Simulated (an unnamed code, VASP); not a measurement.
**SiC: VASP beside the unnamed code**

The input INCAR:

```
SYSTEM = SiC
  PREC = Accurate
  ENCUT = 520
  EDIFF = 1E-6
  ISMEAR = 0
  SIGMA = 0.1
  LREAL = .FALSE.
  LASPH = .TRUE.
  NELM = 120
  ALGO = Normal
  ISIF = 2
  LWAVE = .FALSE.
  LCHARG = .FALSE.
  LDIPOL = .TRUE.
  IDIPOL = 3
  DIPOL = 0.5 0.5 0.500
  GGA = PE
  NBANDS = 11
  GGA_COMPAT = .FALSE.
  NELMDL = -8
```

KPOINTS

```
regular mesh
0
G
  6 6 1
  0 0 0
```

POSCAR

```
SiC
1.0
    3.0445990000      0.0000000000      0.0000000000
   -1.5222990000      2.6367000000      0.0000000000
    0.0000000000      0.0000000000     18.0000000000
Si C
1 1
Direct
    0.3333333300      0.6666666700      0.5000000000
    0.6666666700      0.3333333300      0.5000000000
```

Input for the unnamed code:

```yaml
crystal:
  lattice:
    - [3.044599, 0.0, 0.0]
    - [-1.522299, 2.6367, 0.0]
    - [0.0, 0.0, 18.0]
  atoms:
    - { symbol: Si, position: [0.33333333, 0.66666667, 0.5] }
    - { symbol: C, position: [0.66666667, 0.33333333, 0.5] }
  periodic: [true, true, false]
basis:
  ecutwfc: 420
kpoints:
  mp_grid: { grid: [6, 6, 1] }
hamiltonian:
  xc: pbe
scf:
  occupations: { method: gaussian, width: 0.1 }
output:
  forces: true
  stress: true
  eigenvalues: true
```

Alike in both runs: task single point; functional PBE; k mesh 6 × 6 × 1; occupations gaussian, width 0.1 eV; no spin polarisation.

|  | VASP | unnamed code |
| --- | --- | --- |
| version | VASP 6.6.1 | unnamed code |
| potentials or method | VASP PAW PBE potentials, release 64 (Si, C), cutoff 520 eV | scalar-relativistic, plane waves, PAW |
| valence electrons in the cell | 8 | 8 |

|  | VASP | unnamed code | unnamed code less VASP |
| --- | --- | --- | --- |
| gap on the k mesh at the Fermi level (eV) | 2.64 | 2.65 | +0.009 |
| least direct gap on the mesh (eV) | 2.72 | 2.73 | +0.010 |

The unnamed code's warnings: slab cell height set.

Time and hardware:

- unnamed code: 0.41 s of wall time on 4 threads of an AMD EPYC 9R45 (Zen 5), started by `dft run input.yaml --threads 4 --pin off --max-ram 11264MiB --backend cpu --events-out ev --progress --plain --runs-dir out`.

Each time is that of a single run on a host shared with other jobs, which can slow it. A run may also have computed things that aren't shown. The unnamed code was a development build.
